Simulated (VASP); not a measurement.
Write the native input for VASP 6.6.1 that does the following.

```
Task                   : single point
Functional             : PBEsol
Potentials or basis    : VASP PAW PBE potentials, release 64 (Al, Cu)
Cutoff                 : 520 eV
k mesh                 : 4 × 4 × 4
Occupations            : gaussian, width 0.1 eV
Spin                   : no spin polarisation
Dipole correction      : no
Further INCAR settings : ALGO = Normal; EDIFF = 1e-06; NBANDS = 18
```

The structure of Al3Cu lies in POSCAR:

```
Al3Cu
1.0
    3.8687943887     -0.0221393567     -0.0087373263
   -0.0221393567      3.9265649210     -0.0449389254
   -0.0087373263     -0.0449389254      3.9340516021
Al Cu
3 1
Direct
    0.0125637624      0.5008512595      0.4883486808
    0.4677572800      0.0317699440      0.5258916122
    0.5151490406      0.5124241363     -0.0170429540
    0.0135910931     -0.0192305510      0.0022093981
```

These files were run (other wordings do the same):

INCAR

```
PREC = Accurate
ENCUT = 520
EDIFF = 1E-6
ISMEAR = 0
SIGMA = 0.1
LREAL = F
LASPH = T
NELM = 80
ALGO = Normal
ISIF = 2
LWAVE = F
LCHARG = F
GGA = PS
NBANDS = 18
```

KPOINTS

```
Automatic mesh
0
Gamma
  4 4 4
```

Potentials or basis: VASP PAW PBE potentials, release 64 (Al, Cu).

Run with:

```bash
$ cat potpaw_PBE.64/Al/POTCAR potpaw_PBE.64/Cu/POTCAR > POTCAR
$ mpirun -np 1 vasp_std > vasp.out
```

It gave:

```yaml
Pressure: 0.0 GPa
Largest_force: 1.267 eV/Å
Band_gap_on_the_k_mesh: zero (bands 10 and 11 overlap by 3.33 eV)
```

Caveat: the k points lie up to 0.41 Å⁻¹ apart, too coarse for converged energies and pressures of a metal; the PAW data sets were made with another functional, which shifts forces and pressure a little.

It took 80 s on 1 thread of Intel Xeon 8259CL, on a shared host, peak memory 0.18 GiB.
